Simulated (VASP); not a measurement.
# KCl: single point with LDA

The system is KCl.

```xyz
2
Lattice="0.0000 3.1341 3.1341 3.1341 0.0000 3.1341 3.1341 3.1341 0.0000" Properties=species:S:1:pos:R:3 pbc="T T T"
K     0.0000    0.0000    0.0000
Cl    3.1341    3.1341    3.1341
```

- Program: VASP 6.6.1
- Task: single point
- Functional: LDA
- Potentials or basis: VASP PAW LDA potentials, release 64 (K_sv, Cl)
- Cutoff: 500 eV
- k mesh: 6 × 6 × 6
- Occupations: gaussian, width 0.1 eV
- Spin: no spin polarisation

```json
{
  "Pressure": "-1.8 GPa",
  "Band gap on the k mesh": "4.79 eV"
}
```

Levels at points of the mesh, in eV from the valence-band top:
| k point | band 5 | band 6 | band 7 | band 8 | band 9 | band 10 | band 11 | band 12 |
| --- | --- | --- | --- | --- | --- | --- | --- | --- |
| (0.00, 0.00, 0.00) | -10.50 | 0.00 | 0.00 | 0.00 | 4.79 | 8.09 | 8.09 | 8.09 |
| (0.50, 0.00, 0.00) | -10.25 | -1.15 | -0.36 | -0.36 | 7.22 | 8.30 | 10.31 | 10.31 |
| (0.50, 0.50, 0.00) | -10.57 | -0.71 | -0.24 | -0.24 | 6.16 | 8.03 | 9.72 | 10.07 |

Wall time 9.8 s on 1 thread of AMD EPYC 7R13, on a shared host, peak memory 0.15 GiB.

As with any semilocal functional, this LDA gap is likely too small.
